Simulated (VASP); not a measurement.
# Li (Im-3m) in VASP: single point with PBEsol

Aim: the single point of Li with PBEsol.

All numbers are computed with VASP 6.6.1; they aren't measurements. Logs are shortened: lines on timing, memory, paths and dates and some standing lists are left out, and cuts for length are marked.

## 1. The cell of the first run

It takes space group Im-3m (No. 229, cubic). The conventional cell has a = 3.435 Å, b = 3.435 Å, c = 3.435 Å, α = 90.00°, β = 90.00°, γ = 90.00°. Li (site symmetry m-3m) has 14 Li at 2.98 to 3.44 Å within 3.9 Å.

## 2. Single point, PBEsol

Contents of POSCAR:

```
Li
1.0
   -1.7176898680      1.7176898680      1.7176898680
    1.7176898680     -1.7176898680      1.7176898680
    1.7176898680      1.7176898680     -1.7176898680
Li
1
Direct
    0.0000000000      0.0000000000      0.0000000000
```

Contents of INCAR.step1:

```
SYSTEM = Li
  ALGO = Normal
  EDIFF = 1E-6
  ENCUT = 650
  GGA = PS
  GGA_COMPAT = .FALSE.
  ISIF = 2
  ISMEAR = 0
  LASPH = .TRUE.
  LCHARG = .TRUE.
  LORBIT = 11
  LREAL = .FALSE.
  LWAVE = .FALSE.
  NBANDS = 8
  NEDOS = 2001
  NELM = 120
  PREC = Accurate
  SIGMA = 0.05
```

Contents of KPOINTS.step1:

```
k-points
0
G
  16 16 16
  0 0 0
```

Contents of INCAR.step2:

```
SYSTEM = Li
  ALGO = Normal
  EDIFF = 1E-6
  ENCUT = 650
  GGA = PS
  GGA_COMPAT = .FALSE.
  ICHARG = 11
  ISIF = 2
  ISMEAR = -5
  LASPH = .TRUE.
  LCHARG = .FALSE.
  LORBIT = 11
  LREAL = .FALSE.
  LWAVE = .FALSE.
  NBANDS = 8
  NEDOS = 2001
  NELM = 120
  PREC = Accurate
  SIGMA = 0.05
```

Contents of KPOINTS.step2:

```
k-points
0
G
  24 24 24
  0 0 0
```

Potentials or basis: VASP PAW PBE potentials, release 64 (Li_sv).

Started as:

```bash
> cat potpaw_PBE.64/Li_sv/POTCAR > POTCAR
> cp INCAR.step1 INCAR
> cp KPOINTS.step1 KPOINTS
> mpirun -np 1 vasp_std > vasp.out
> cp INCAR.step2 INCAR
> cp KPOINTS.step2 KPOINTS
> mpirun -np 1 vasp_std > vasp.out
```

OUTCAR:

```text
SYSTEM = Li
   EDIFF = 1E-6
   ENCUT = 650
   GGA = PS
   ICHARG = 11
   ISIF = 2
   ISMEAR = -5
   LASPH = .TRUE.
   LORBIT = 11
   LREAL = .FALSE.
   NELM = 120
   PREC = Accurate

 ion  position               nearest neighbor table
   1  0.000  0.000  0.000-

  LATTYP: Found a body centered cubic cell.
 ALAT       =     3.4353797360

  Lattice vectors:

 A1 = (  -1.7176898680,   1.7176898680,   1.7176898680)
 A2 = (   1.7176898680,  -1.7176898680,   1.7176898680)
 A3 = (   1.7176898680,   1.7176898680,  -1.7176898680)

Analysis of symmetry for initial positions (statically):
=====================================================================
 Subroutine PRICEL returns:
 Original cell was already a primitive cell.

 Routine SETGRP: Setting up the symmetry group for a
 body centered cubic supercell.

 Subroutine GETGRP returns: Found 48 space group operations
 (whereof 48 operations were pure point group operations)
 out of a pool of 48 trial point group operations.

The static configuration has the point symmetry O_h .

Analysis of symmetry for dynamics (positions and initial velocities):
=====================================================================
 Subroutine PRICEL returns:
 Original cell was already a primitive cell.

 Routine SETGRP: Setting up the symmetry group for a
 body centered cubic supercell.

 Subroutine GETGRP returns: Found 48 space group operations
 (whereof 48 operations were pure point group operations)
 out of a pool of 48 trial point group operations.

The dynamic configuration has the point symmetry O_h .

 Subroutine INISYM returns: Found 48 space group operations
 (whereof 48 operations are pure point group operations),
 and found     1 'primitive' translations

----------------------------------------------------------------------------------------

                                     Primitive cell

  volume of cell :      20.2719

  direct lattice vectors                    reciprocal lattice vectors
    -1.717689868  1.717689868  1.717689868     0.000000000  0.291088636  0.291088636
     1.717689868 -1.717689868  1.717689868     0.291088636  0.000000000  0.291088636
     1.717689868  1.717689868 -1.717689868     0.291088636  0.291088636  0.000000000

  length of vectors
     2.975126123  2.975126123  2.975126123     0.411661496  0.411661496  0.411661496

  position of ions in fractional coordinates (direct lattice)
     0.000000000  0.000000000  0.000000000

  ion indices of the primitive-cell ions
   primitive index   ion index
                 1           1

----------------------------------------------------------------------------------------

 KPOINTS: k-points

Automatic generation of k-mesh.
 Grid dimensions read from file:
 generate k-points for:   24   24   24

 Generating k-lattice:

  Cartesian coordinates                     Fractional coordinates (reciprocal lattice)
     0.000000000  0.012128693  0.012128693     0.041666667  0.000000000  0.000000000
     0.012128693  0.000000000  0.012128693     0.000000000  0.041666667  0.000000000
     0.012128693  0.012128693  0.000000000     0.000000000  0.000000000  0.041666667

  Length of vectors
     0.017152562  0.017152562  0.017152562

  Shift w.r.t. Gamma in fractional coordinates (k-lattice)
     0.000000000  0.000000000  0.000000000

 TETIRR: Found  16469 inequivalent tetrahedra from    82944

 Subroutine IBZKPT returns following result:
 ===========================================

 Found    413 irreducible k-points:

 Following reciprocal coordinates:
            Coordinates               Weight
  0.000000  0.000000  0.000000      1.000000
  0.041667  0.000000  0.000000     12.000000
  0.083333  0.000000  0.000000     12.000000
  0.125000  0.000000  0.000000     12.000000
  0.166667  0.000000  0.000000     12.000000
  0.208333  0.000000  0.000000     12.000000
[... 16 lines left out ...]
  0.416667  0.041667 -0.000000     48.000000
  0.458333  0.041667  0.000000     48.000000
 [... further k-points ...]
   k-points           NKPTS =    413   k-points in BZ     NKDIM =    413   number of bands    NBANDS=      8
   number of dos      NEDOS =   2001   number of ions     NIONS =      1
   total plane-waves  NPLWV =  21952
   dimension x,y,z NGX =    28 NGY =   28 NGZ =   28
   dimension x,y,z NGXF=    56 NGYF=   56 NGZF=   56
   ions per type =               1
   NGX,Y,Z   is equivalent  to a cutoff of  15.65, 15.65, 15.65 a.u.
   NGXF,Y,Z  is equivalent  to a cutoff of  31.29, 31.29, 31.29 a.u.
 SYSTEM =  Li
   PREC   = accura    normal or accurate (medium, high low for compatibility)
   ISTART =      0    job   : 0-new  1-cont  2-samecut
   ICHARG =     11    charge: 1-file 2-atom 10-const
   ISPIN  =      1    spin polarized calculation?
   LNONCOLLINEAR =      F non collinear calculations
   LSORBIT =      F    spin-orbit coupling
   LASPH  =      T    aspherical Exc in radial PAW
   ENCUT  =  650.0 eV  47.77 Ry    6.91 a.u.   6.18  6.18  6.18*2*pi/ulx,y,z
   NELM   =    120;   NELMIN=  2; NELMDL=  0     # of ELM steps
   EDIFF  = 0.1E-05   stopping-criterion for ELM
   LREAL  =      F    real-space projection
   EDIFFG = 0.1E-04   stopping-criterion for IOM
   NSW    =      0    number of steps for IOM
   IBRION =     -1    ionic relax: 0-MD 1-quasi-New 2-CG
   NFREE  =      0    steps in history (QN), initial steepest desc. (CG)
   ISIF   =      2    stress and relaxation
   ISYM   =      2    0-nonsym 1-usesym 2-fastsym
   POTIM  = 0.5000    time-step for ionic-motion
   TEBEG  =    0.0;   TEEND  =   0.0 temperature during run
   PSTRESS=    0.0 pullay stress
   NELECT =       3.0000    total number of electrons
   NUPDOWN=      -1.0000    fix difference up-down
   EMIN   =  10.00;   EMAX   =-10.00  energy-range for DOS
   EFERMI =   0.00;   METHOD = LEGACY
   ISMEAR =    -5;   SIGMA  =   0.05  broadening in eV -4-tet -1-fermi 0-gaus
   EFERMI_NEDOS =   21; number of points for ismear=-14 and -15
   IALGO  =     38    algorithm
   IMIX   =      4    mixing-type and parameters
     AMIX     =   0.40;   BMIX     =  1.00
     AMIX_MAG =   1.60;   BMIX_MAG =  1.00
  volume/ion in A,a.u.               =      20.27       136.80
  Fermi-wavevector in a.u.,A,eV,Ry     =   0.865932  1.636374 10.202170  0.749838
  Thomas-Fermi vector in A             =   1.984247
   LORBIT       =     11    0 simple, 1 ext, 2 COOP (PROOUT), +10 PAW based schemes
   GGA     = PS    functional components
   LHFCALC =     F    Hartree Fock is set to
   AEXX    =    0.0000 exact exchange contribution
   IVDW    =     0    specifies the selected vdW correction
   LEPSILON=     F    determine dielectric tensor
   LRPA    =     F    only Hartree local field effects (RPA)
 non-spin polarized calculation
 Fermi weights with tetrahedron method with Bloechl corrections
  energy-cutoff  :      650.00
  volume of cell :       20.27
 maximum number of plane-waves:       784
 NGX is ok and might be reduce to    28

 number of electron       3.0000004 magnetization

 Free energy of the ion-electron system (eV)
  ---------------------------------------------------
  ext. energy  EPLUGINS =         0.00000000
  ---------------------------------------------------
  free energy    TOTEN  =        -1.96635380 eV

  energy without entropy =       -1.96635380  energy(sigma->0) =       -1.96635380

 E-fermi :   0.6491     XC(G=0):  -7.0180

 val. band max:        0.6295094532   @ k =  -0.2917   0.4167   0.1667
 cond. band min:       0.6419127185   @ k =   0.3750   0.0833   0.0417
 fundamental gap:      0.0124032652
 Fermi energy:         0.6490884460

 k-point     1 :       0.0000    0.0000    0.0000
  band No.  band energies     occupation
      1     -45.2807      2.00000
      2      -2.9335      2.00000
      3      15.2553      0.00000
      4      15.2553      0.00000
      5      15.2553      0.00000
      6      19.9809      0.00000
      7      19.9809      0.00000
      8      19.9809      0.00000

 k-point     2 :       0.0417    0.0000    0.0000
  band No.  band energies     occupation
      1     -45.2804      2.00000
      2      -2.9007      2.00000
      3      15.0329      0.00000
      4      15.0754      0.00000
      5      15.1968      0.00000
      6      19.3420      0.00000
      7      19.4333      0.00000
      8      20.2467      0.00000

 k-point     3 :       0.0833    0.0000    0.0000
  band No.  band energies     occupation
      1     -45.2792      2.00000
      2      -2.8014      2.00000
      3      14.3506      0.00000
      4      14.6286      0.00000
      5      15.0247      0.00000
      6      18.3973      0.00000
      7      18.5914      0.00000
      8      20.0444      0.00000

 k-point     4 :       0.1250    0.0000    0.0000
  band No.  band energies     occupation
      1     -45.2776      2.00000
      2      -2.6371      2.00000
      3      13.2754      0.00000
      4      14.0671      0.00000
      5      14.7536      0.00000
      6      17.7827      0.00000
      7      17.8152      0.00000
      8      19.8343      0.00000

 k-point     5 :       0.1667    0.0000    0.0000
  band No.  band energies     occupation
      1     -45.2755      2.00000
      2      -2.4073      2.00000
      3      11.9914      0.00000
      4      13.4870      0.00000
      5      14.4129      0.00000
      6      17.0467      0.00000
      7      17.5131      0.00000
      8      19.8248      0.00000

 k-point     6 :       0.2083    0.0000    0.0000
  band No.  band energies     occupation
      1     -45.2731      2.00000
      2      -2.1119      2.00000
      3      10.6487      0.00000
      4      12.9366      0.00000
      5      14.0404      0.00000
      6      16.3926      0.00000
      7      17.3770      0.00000
      8      19.9883      0.00000

 k-point     7 :       0.2500    0.0000    0.0000
  band No.  band energies     occupation
      1     -45.2705      2.00000
      2      -1.7516      2.00000
      3       9.3257      0.00000
      4      12.4394      0.00000
      5      13.6701      0.00000
      6      15.8237      0.00000
      7      17.3448      0.00000
      8      20.2958      0.00000
[... 133 lines left out ...]
 k-point    20 :       0.2917    0.0417    0.0000
  band No.  band energies     occupation
      1     -45.2665      2.00000
      2      -1.0703      2.00000
      3       7.4696      0.00000
      4      11.6639      0.00000
      5      12.8225      0.00000
      6      15.6100      0.00000
      7      17.4517      0.00000
      8      20.9691      0.00000

 k-point    21 :       0.3333    0.0417    0.0000
  band No.  band energies     occupation
      1     -45.2641      2.00000
      2      -0.5661      2.00000
      3       6.3372      0.00000
      4      11.3488      0.00000
      5      12.5358      0.00000
      6      15.2848      0.00000
      7      17.5605      0.00000
      8      21.5168      0.00000

 k-point    22 :       0.3750    0.0417    0.0000
  band No.  band energies     occupation
      1     -45.2623      2.00000
      2      -0.0305      2.00571
      3       5.3254      0.00000
      4      11.1103      0.00000
      5      12.3154      0.00000
      6      15.0386      0.00000
      7      17.6778      0.00000
      8      22.1172      0.00000

 k-point    23 :       0.4167    0.0417   -0.0000
  band No.  band energies     occupation
      1     -45.2609      2.00000
      2       0.4850      1.87942
      3       4.4908      0.00000
      4      10.9503      0.00000
      5      12.1663      0.00000
      6      14.8734      0.00000
      7      17.7773      0.00000
      8      22.7136      0.00000

 k-point    24 :       0.4583    0.0417    0.0000
  band No.  band energies     occupation
      1     -45.2603      2.00000
      2       0.8481     -0.01466
      3       3.9675      0.00000
      4      10.8701      0.00000
      5      12.0911      0.00000
      6      14.7906      0.00000
      7      17.8346      0.00000
      8      23.1603      0.00000

 [... further k-points ...]
[... 5 lines left out ...]
  --------------------------------------------------------------------------------------
  -------------------------------------------------------------------------------------
  Total       -0.0276525     -0.0276525     -0.0276525     -0.0000000     -0.0000000      0.0000000
  in kB       -2.1855018     -2.1855018     -2.1855018     -0.0000000     -0.0000000      0.0000000
  external PRESSURE =      -2.1855018 kB  Pullay stress =       0.0000000 kB

 VOLUME and BASIS-vectors are now :
 -----------------------------------------------------------------------------
  energy-cutoff  :      650.00
  volume of cell :       20.27
      direct lattice vectors                 reciprocal lattice vectors
    -1.717689868  1.717689868  1.717689868     0.000000000  0.291088636  0.291088636
     1.717689868 -1.717689868  1.717689868     0.291088636  0.000000000  0.291088636
     1.717689868  1.717689868 -1.717689868     0.291088636  0.291088636  0.000000000

 POSITION                                       TOTAL-FORCE (eV/Angst)
 -----------------------------------------------------------------------------------
      0.00000      0.00000      0.00000         0.000000      0.000000     -0.000000
 -----------------------------------------------------------------------------------
    total drift:                                0.000000     -0.000000     -0.000000

  FREE ENERGIE OF THE ION-ELECTRON SYSTEM (eV)
  ---------------------------------------------------
  free  energy   TOTEN  =        -1.9663537981 eV

  energy  without entropy=       -1.9663537981  energy(sigma->0) =       -1.96635380

 total charge

# of ion       s       p       d       tot
------------------------------------------
    1        2.033   0.045   0.000   2.078
```

Run time: 83 s. Hardware: 1 thread of Intel Xeon (Emerald Rapids), shared host; peak memory 0.21 GiB.

Results:

```
Valence electrons inside the program's atomic spheres : Li 2.08
```

Levels at points of the mesh, in eV from the Fermi level:
| k point | band 1 | band 2 | band 3 | band 4 | band 5 |
| --- | --- | --- | --- | --- | --- |
| (0.00, 0.00, 0.00) | -45.93 | -3.58 | 14.61 | 14.61 | 14.61 |
| (0.50, 0.00, 0.00) | -45.91 | 0.22 | 3.24 | 10.35 | 11.83 |
| (0.50, 0.50, 0.50) | -45.90 | 5.50 | 5.50 | 5.50 | 7.74 |

Caveat: the PAW data sets were made with another functional, which shifts forces and pressure a little.
